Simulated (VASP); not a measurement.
CdF2:

```
Cd F
1.0
     0.00000    2.70000    2.70000
     2.70000    0.00000    2.70000
     2.70000    2.70000    0.00000
Cd F
1 2
Direct
  0.00000 0.00000 0.00000
  0.25000 0.25000 0.25000
  0.75000 0.75000 0.75000
```

* Program: VASP 6.6.1
* Task: relaxation of cell and atoms
* Functional: PBE
* Potentials or basis: VASP PAW PBE potentials, release 64 (Cd, F)
* Cutoff: 600 eV
* k mesh: 8 × 8 × 8
* Occupations: gaussian, width 0.02 eV
* Spin: no spin polarisation

At the start: pressure 5.2 GPa; volume 13.12 Å³/atom.

**Question.** How do energy, volume and symmetry change on relaxing?

**Answer.** Over 3 steps the energy falls by 10.3 meV/atom and the volume is 13.79 Å³/atom (+5.1 %); space group Fm-3m (No. 225, to 0.1 Å) before and after.

The path:
```csv
step,energy change (eV),largest force (eV/Å),pressure (GPa),volume (Å³)
1,0.0000,0.0000,5.20,39.37
2,-0.0292,0.0000,-1.05,41.84
3,-0.0308,0.0000,0.01,41.36
```

Final structure:
```xyz
3
Lattice="0.0000 2.7447 2.7447 2.7447 0.0000 2.7447 2.7447 2.7447 0.0000" Properties=species:S:1:pos:R:3 pbc="T T T"
Cd    0.0000    0.0000    0.0000
F     1.3724    1.3724    1.3724
F     4.1171    4.1171    4.1171
```

The PBE cell relaxation behind this (3 atoms in its input) took 50 s on one MPI rank of Intel Xeon 8481C. Command: `mpirun -np 1 vasp_std > vasp.out`. The host was shared with other jobs, which can slow a run.
